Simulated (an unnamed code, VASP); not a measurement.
GaGe3: VASP beside the unnamed code

```
Ga Ge
1.0
     4.27847    0.00000    0.00000
     0.00000    4.27847    0.00000
     0.00000    0.00000    4.27847
Ga Ge
1 3
Direct
  0.00000 0.00000 0.00000
  0.00000 0.50000 0.50000
  0.50000 0.00000 0.50000
  0.50000 0.50000 0.00000
```

Alike in both runs: task single point; functional r2SCAN; k mesh 6 × 6 × 6; no spin polarisation.

```csv
,VASP,unnamed code
version,VASP 6.6.1,unnamed code
potentials or method,"VASP PAW PBE potentials, release 64 (Ga_d, Ge_d), cutoff 550 eV","plane waves, PAW"
occupations,"methfessel-paxton of order 1, width 0.1 eV",cold
valence electrons in the cell,55,55
```

```tsv
	VASP	unnamed code	unnamed code less VASP
pressure (GPa)	-2.4	-2.4	-0.03
```

VASP's potentials were made for PBE, not for r2SCAN.
